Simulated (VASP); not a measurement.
BaBe3:

```xyz
4
Lattice="-1.8936 1.8936 4.2298 1.8936 -1.8936 4.2298 1.8936 1.8936 -4.2298" Properties=species:S:1:pos:R:3 pbc="T T T"
Ba    0.0000    0.0000    0.0000
Be    0.0000    0.0000    4.2298
Be    1.8936    0.0000    2.1149
Be    0.0000    1.8936    2.1149
```

```yaml
Program: VASP 6.6.1
Task: relaxation of cell and atoms
Functional: PBE
Potentials_or_basis: VASP PAW PBE potentials, release 64 (Ba_sv, Be)
Cutoff: 600 eV
k_mesh: 6 × 6 × 6
Occupations: gaussian, width 0.1 eV
Spin: no spin polarisation
```

At the start: pressure 14.3 GPa; volume 15.17 Å³/atom.

Problem. Where does the relaxation end?

Solution. Over 10 steps the energy falls by 512.4 meV/atom and the volume is 18.79 Å³/atom (+23.9 %); space group I4/mmm (No. 139, to 0.1 Å) before, Fm-3m (No. 225, to 0.1 Å).

Step by step:
```
step  energy change (eV)  largest force (eV/Å)  pressure (GPa)  volume (Å³)
   1              0.0000                0.0000           14.34        60.66
   2             -1.0366                0.0000            2.96        73.22
   3             -1.2902                0.0000           -2.54        84.29
   4             -1.2928                0.0000           -2.94        85.61
   5             -1.6772                0.0000           -3.21        83.89
   6             -1.9136                0.0000            0.55        75.04
   7             -2.0251                0.0000           -1.94        79.46
   8             -2.0293                0.0000           -1.78        79.10
   9             -2.0316                0.0000           -1.64        78.80
  10             -2.0494                0.0000            0.21        75.15
```

Final structure:
```
Ba Be
1.0
    -2.37398    2.37398    3.33358
     2.37398   -2.37398    3.33358
     2.37398    2.37398   -3.33358
Ba Be
1 3
Direct
  0.00000 0.00000 0.00000
  0.50000 0.50000 0.00000
  0.25000 0.75000 0.50000
  0.75000 0.25000 0.50000
```

Caveat: the volume moved by over 15 % at a fixed basis, so the end points are rough.

The PBE cell relaxation behind this (4 atoms in its input) took 8.1 min on one MPI rank of Intel Xeon (Emerald Rapids). The command was `mpirun -np 1 vasp_std > vasp.out`. The host was shared with other jobs.
